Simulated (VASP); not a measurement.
# Be3Te (P6_3/mmc) in VASP: single point with PBE

Aim: the single point of Be3Te with PBE.

Everything below comes from runs of VASP 6.6.1. Logs are shortened: lines on timing, memory, paths and dates and some standing lists are left out, and cuts for length are marked.

**1. The cell of the first run**

It takes space group P6_3/mmc (No. 194, hexagonal). Conventional cell: a = 4.637 Å, b = 4.637 Å, c = 6.751 Å, α = 90.00°, β = 90.00°, γ = 120.00°. Within 3.6 Å of Be (site symmetry -6m2) lie 3 Te at 2.68 Å and 14 Be at 2.85 to 3.59 Å. Be (site symmetry 3m) has 1 Be at 1.96 Å and 1 Te at 2.40 Å within 2.6 Å. Within 3.2 Å of Te (site symmetry -6m2) lie 11 Be at 2.40 to 2.85 Å.

**2. Single point, PBE**

INCAR

```
SYSTEM = Be3Te
PREC     = Accurate       ! precision mode
ENCUT    = 600            ! plane-wave cutoff, eV
EDIFF    = 1E-6           ! SCF threshold, eV
ISMEAR   = 0              ! smearing method
SIGMA    = 0.2            ! smearing width, eV
LREAL    = .FALSE.        ! projectors in reciprocal space
LASPH    = .TRUE.         ! aspherical terms in the spheres
NELM     = 120            ! most SCF steps
ALGO     = Normal         ! electronic algorithm
ISIF     = 2              ! what is computed and relaxed
LWAVE    = .FALSE.        ! write WAVECAR
LCHARG   = .TRUE.         ! write CHGCAR
GGA      = PE             ! functional
LELF     = .TRUE.         ! ELF
LVHAR    = .TRUE.       
NBANDS   = 22             ! bands
GGA_COMPAT= .FALSE.
```

KPOINTS

```
Automatic mesh
0
G
  5 5 3
  0 0 0
```

POSCAR

```
Be3Te
1.0
    4.6372057994      0.0000000000      0.0000000000
   -2.3186028997      4.0159380249      0.0000000000
    0.0000000000      0.0000000000      6.7508643139
Be Te
6 2
Direct
    0.0000000000      0.0000000000      0.2500000000
    0.3333333333      0.6666666667      0.6049873837
    0.3333333333      0.6666666667      0.8950126163
    0.0000000000      0.0000000000      0.7500000000
    0.6666666667      0.3333333333      0.3950126163
    0.6666666667      0.3333333333      0.1049873837
    0.3333333333      0.6666666667      0.2500000000
    0.6666666667      0.3333333333      0.7500000000
```

Potentials or basis: VASP PAW PBE potentials, release 64 (Be, Te).

Command:

```console
cat potpaw_PBE.64/Be/POTCAR potpaw_PBE.64/Te/POTCAR > POTCAR
mpirun -np 1 vasp_std > vasp.out
```

OUTCAR:

```text
SYSTEM = Be3Te
   PREC = Accurate
   ENCUT = 600
   EDIFF = 1E-6
   ISMEAR = 0
   LREAL = .FALSE.
   LASPH = .TRUE.
   NELM = 120
   ISIF = 2
   GGA = PE

 ion  position               nearest neighbor table
   1  0.000  0.000  0.250-   7 2.68   7 2.68   7 2.68
   2  0.333  0.667  0.605-   3 1.96   7 2.40   8 2.85   8 2.85   8 2.85
   3  0.333  0.667  0.895-   2 1.96   7 2.40   8 2.85   8 2.85   8 2.85
   4  0.000  0.000  0.750-   8 2.68   8 2.68   8 2.68
   5  0.667  0.333  0.395-   6 1.96   8 2.40   7 2.85   7 2.85   7 2.85
   6  0.667  0.333  0.105-   5 1.96   8 2.40   7 2.85   7 2.85   7 2.85
   7  0.333  0.667  0.250-   2 2.40   3 2.40   1 2.68   1 2.68   1 2.68   5 2.85   6 2.85   5 2.85
                             6 2.85   6 2.85   5 2.85
   8  0.667  0.333  0.750-   5 2.40   6 2.40   4 2.68   4 2.68   4 2.68   3 2.85   2 2.85   3 2.85
                             2 2.85   2 2.85   3 2.85

  LATTYP: Found a hexagonal cell.
 ALAT       =     4.6372057994
 C/A-ratio  =     1.4558043369

  Lattice vectors:

 A1 = (   4.6372057994,   0.0000000000,   0.0000000000)
 A2 = (  -2.3186028997,   4.0159380249,   0.0000000000)
 A3 = (   0.0000000000,   0.0000000000,   6.7508643139)

Analysis of symmetry for initial positions (statically):
=====================================================================
 Subroutine PRICEL returns:
 Original cell was already a primitive cell.

 Routine SETGRP: Setting up the symmetry group for a
 hexagonal supercell.

 Subroutine GETGRP returns: Found 24 space group operations
 (whereof 12 operations were pure point group operations)
 out of a pool of 24 trial point group operations.

The static configuration has the point symmetry D_3d.
 The point group associated with its full space group is D_6h.

Analysis of symmetry for dynamics (positions and initial velocities):
=====================================================================
 Subroutine PRICEL returns:
 Original cell was already a primitive cell.

 Routine SETGRP: Setting up the symmetry group for a
 hexagonal supercell.

 Subroutine GETGRP returns: Found 24 space group operations
 (whereof 12 operations were pure point group operations)
 out of a pool of 24 trial point group operations.

The dynamic configuration has the point symmetry D_3d.
 The point group associated with its full space group is D_6h.

 Subroutine INISYM returns: Found 24 space group operations
 (whereof 12 operations are pure point group operations),
 and found     1 'primitive' translations

----------------------------------------------------------------------------------------

                                     Primitive cell

  volume of cell :     125.7195

  direct lattice vectors                    reciprocal lattice vectors
     4.637205799  0.000000000  0.000000000     0.215647104  0.124503913  0.000000000
    -2.318602900  4.015938025  0.000000000     0.000000000  0.249007827  0.000000000
     0.000000000  0.000000000  6.750864314     0.000000000  0.000000000  0.148129181

  length of vectors
     4.637205799  4.637205799  6.750864314     0.249007827  0.249007827  0.148129181

  position of ions in fractional coordinates (direct lattice)
     0.000000000  0.000000000  0.250000000
     0.333333333  0.666666667  0.604987384
     0.333333333  0.666666667  0.895012616
     0.000000000  0.000000000  0.750000000
     0.666666667  0.333333333  0.395012616
     0.666666667  0.333333333  0.104987384
     0.333333333  0.666666667  0.250000000
     0.666666667  0.333333333  0.750000000

  ion indices of the primitive-cell ions
   primitive index   ion index
                 1           1
                 2           2
                 3           3
                 4           4
                 5           5
                 6           6
                 7           7
                 8           8

----------------------------------------------------------------------------------------

 KPOINTS: Automatic mesh

Automatic generation of k-mesh.
 Grid dimensions read from file:
 generate k-points for:    5    5    3

 Generating k-lattice:

  Cartesian coordinates                     Fractional coordinates (reciprocal lattice)
     0.043129421  0.024900783  0.000000000     0.200000000  0.000000000  0.000000000
     0.000000000  0.049801565  0.000000000     0.000000000  0.200000000  0.000000000
     0.000000000  0.000000000  0.049376394     0.000000000  0.000000000  0.333333333

  Length of vectors
     0.049801565  0.049801565  0.049376394

  Shift w.r.t. Gamma in fractional coordinates (k-lattice)
     0.000000000  0.000000000  0.000000000

 Subroutine IBZKPT returns following result:
 ===========================================

 Found     10 irreducible k-points:

 Following reciprocal coordinates:
            Coordinates               Weight
  0.000000  0.000000  0.000000      1.000000
  0.200000 -0.000000  0.000000      6.000000
  0.400000 -0.000000  0.000000      6.000000
  0.200000  0.200000  0.000000      6.000000
  0.400000  0.200000  0.000000      6.000000
  0.000000  0.000000  0.333333      2.000000
  0.200000 -0.000000  0.333333     12.000000
  0.400000 -0.000000  0.333333     12.000000
  0.200000  0.200000  0.333333     12.000000
  0.400000  0.200000  0.333333     12.000000
   k-points           NKPTS =     10   k-points in BZ     NKDIM =     10   number of bands    NBANDS=     22
   number of dos      NEDOS =    301   number of ions     NIONS =      8
   total plane-waves  NPLWV =  86400
   dimension x,y,z NGX =    40 NGY =   40 NGZ =   54
   dimension x,y,z NGXF=    80 NGYF=   80 NGZF=  108
   ions per type =               6   2
   NGX,Y,Z   is equivalent  to a cutoff of  14.34, 14.34, 13.30 a.u.
   NGXF,Y,Z  is equivalent  to a cutoff of  28.68, 28.68, 26.60 a.u.
 SYSTEM =  Be3Te
   PREC   = accura    normal or accurate (medium, high low for compatibility)
   ISTART =      0    job   : 0-new  1-cont  2-samecut
   ICHARG =      2    charge: 1-file 2-atom 10-const
   ISPIN  =      1    spin polarized calculation?
   LNONCOLLINEAR =      F non collinear calculations
   LSORBIT =      F    spin-orbit coupling
   LASPH  =      T    aspherical Exc in radial PAW
   ENCUT  =  600.0 eV  44.10 Ry    6.64 a.u.   9.26  9.26 13.48*2*pi/ulx,y,z
   NELM   =    120;   NELMIN=  2; NELMDL= -5     # of ELM steps
   EDIFF  = 0.1E-05   stopping-criterion for ELM
   LREAL  =      F    real-space projection
   EDIFFG = 0.1E-04   stopping-criterion for IOM
   NSW    =      0    number of steps for IOM
   IBRION =     -1    ionic relax: 0-MD 1-quasi-New 2-CG
   NFREE  =      0    steps in history (QN), initial steepest desc. (CG)
   ISIF   =      2    stress and relaxation
   ISYM   =      2    0-nonsym 1-usesym 2-fastsym
   POTIM  = 0.5000    time-step for ionic-motion
   TEBEG  =    0.0;   TEEND  =   0.0 temperature during run
   PSTRESS=    0.0 pullay stress
   NELECT =      24.0000    total number of electrons
   NUPDOWN=      -1.0000    fix difference up-down
   EMIN   =  10.00;   EMAX   =-10.00  energy-range for DOS
   EFERMI =   0.00;   METHOD = LEGACY
   ISMEAR =     0;   SIGMA  =   0.20  broadening in eV -4-tet -1-fermi 0-gaus
   EFERMI_NEDOS =   21; number of points for ismear=-14 and -15
   IALGO  =     38    algorithm
   IMIX   =      4    mixing-type and parameters
     AMIX     =   0.40;   BMIX     =  1.00
     AMIX_MAG =   1.60;   BMIX_MAG =  1.00
  volume/ion in A,a.u.               =      15.71       106.05
  Fermi-wavevector in a.u.,A,eV,Ry     =   0.942637  1.781325 12.089646  0.888564
  Thomas-Fermi vector in A             =   2.070266
   LORBIT       =      0    0 simple, 1 ext, 2 COOP (PROOUT), +10 PAW based schemes
   GGA     = PE    functional components
   LHFCALC =     F    Hartree Fock is set to
   AEXX    =    0.0000 exact exchange contribution
   IVDW    =     0    specifies the selected vdW correction
   LEPSILON=     F    determine dielectric tensor
   LRPA    =     F    only Hartree local field effects (RPA)
 non-spin polarized calculation
 Gauss-broadening in eV      SIGMA  =   0.20
  energy-cutoff  :      600.00
  volume of cell :      125.72
 maximum number of plane-waves:      4228
 NGX is ok and might be reduce to    40

 number of electron      23.9999999 magnetization

 Free energy of the ion-electron system (eV)
  ---------------------------------------------------
  ext. energy  EPLUGINS =         0.00000000
  ---------------------------------------------------
  free energy    TOTEN  =       -20.23780287 eV

  energy without entropy =      -20.16363940  energy(sigma->0) =      -20.20072113

 E-fermi :   6.5812     XC(G=0):  -9.6638

 val. band max:        6.4658282628   @ k =   0.2000   0.2000   0.3333
 cond. band min:       6.6200882864   @ k =   0.4000   0.2000   0.3333
 fundamental gap:      0.1542600237
 Fermi energy:         6.5812464254

 k-point     1 :       0.0000    0.0000    0.0000
  band No.  band energies     occupation
      1      -7.3384      2.00000
      2      -6.3056      2.00000
      3      -1.2121      2.00000
      4       2.0160      2.00000
      5       2.0160      2.00000
      6       2.8838      2.00000
[... 14 lines left out ...]
     21       9.4982      0.00000
     22      10.2029      0.00000

 k-point     2 :       0.2000   -0.0000    0.0000
  band No.  band energies     occupation
      1      -7.1469      2.00000
      2      -6.2369      2.00000
      3      -0.9340      2.00000
      4       0.3555      2.00000
      5       1.2611      2.00000
      6       1.3599      2.00000
[... 14 lines left out ...]
     21       9.9677      0.00000
     22      11.3100      0.00000
[... 173 lines left out ...]
     21      10.9894      0.00000
     22      11.4998      0.00000

 k-point    10 :       0.4000    0.2000    0.3333
  band No.  band energies     occupation
      1      -6.4304      2.00000
      2      -6.3129      2.00000
      3      -1.0925      2.00000
      4      -0.8434      2.00000
      5      -0.0275      2.00000
      6       0.7583      2.00000
[... 14 lines left out ...]
     21      11.7105      0.00000
     22      12.3775      0.00000

------------------------ aborting loop because EDIFF is reached ----------------------------------------

  FORCE on cell =-STRESS in cart. coord.  units (eV):
  Direction    XX          YY          ZZ          XY          YZ          ZX
  --------------------------------------------------------------------------------------
  -------------------------------------------------------------------------------------
  Total        0.3554769      0.3554769      0.3892627      0.0000000      0.0000000      0.0000000
  in kB        4.5302197      4.5302197      4.9607876      0.0000000      0.0000000      0.0000000
  external PRESSURE =       4.6737423 kB  Pullay stress =       0.0000000 kB

 VOLUME and BASIS-vectors are now :
 -----------------------------------------------------------------------------
  energy-cutoff  :      600.00
  volume of cell :      125.72
      direct lattice vectors                 reciprocal lattice vectors
     4.637205799  0.000000000  0.000000000     0.215647104  0.124503913  0.000000000
    -2.318602900  4.015938025  0.000000000     0.000000000  0.249007827  0.000000000
     0.000000000  0.000000000  6.750864314     0.000000000  0.000000000  0.148129181

 POSITION                                       TOTAL-FORCE (eV/Angst)
 -----------------------------------------------------------------------------------
      0.00000      0.00000      1.68772        -0.000000     -0.000000      0.000000
     -0.00000      2.67729      4.08419         0.000000      0.000000     -0.002673
     -0.00000      2.67729      6.04211         0.000000     -0.000000      0.002673
      0.00000      0.00000      5.06315         0.000000      0.000000      0.000000
      2.31860      1.33865      2.66668         0.000000      0.000000      0.002673
      2.31860      1.33865      0.70876         0.000000     -0.000000     -0.002673
     -0.00000      2.67729      1.68772         0.000000      0.000000      0.000000
      2.31860      1.33865      5.06315        -0.000000     -0.000000      0.000000
 -----------------------------------------------------------------------------------
    total drift:                               -0.000000      0.000000     -0.000000

  FREE ENERGIE OF THE ION-ELECTRON SYSTEM (eV)
  ---------------------------------------------------
  free  energy   TOTEN  =       -20.2378028669 eV

  energy  without entropy=      -20.1636393961  energy(sigma->0) =      -20.20072113
```

Run time: 60 s. Hardware: 1 thread of Intel Xeon 8481C, shared host; peak memory 0.28 GiB.

What came out:

```yaml
Free_energy: -20.2378 eV
Pressure: 0.5 GPa
Band_gap_on_the_k_mesh: zero (bands 12 and 13 overlap by 1.99 eV)
```

Forces in eV/Å, atoms in the order of the input:
```
Be   0.000  0.000  0.000
Be   0.000  0.000 -0.003
Be   0.000  0.000  0.003
Be   0.000  0.000  0.000
Be   0.000  0.000  0.003
Be   0.000  0.000 -0.003
Te   0.000  0.000  0.000
Te   0.000  0.000  0.000
```

Caveat: spin-orbit coupling is left out, which moves the levels of the heavy elements.

The gap in the log of VASP goes by the Fermi energy; the results here count the filled bands.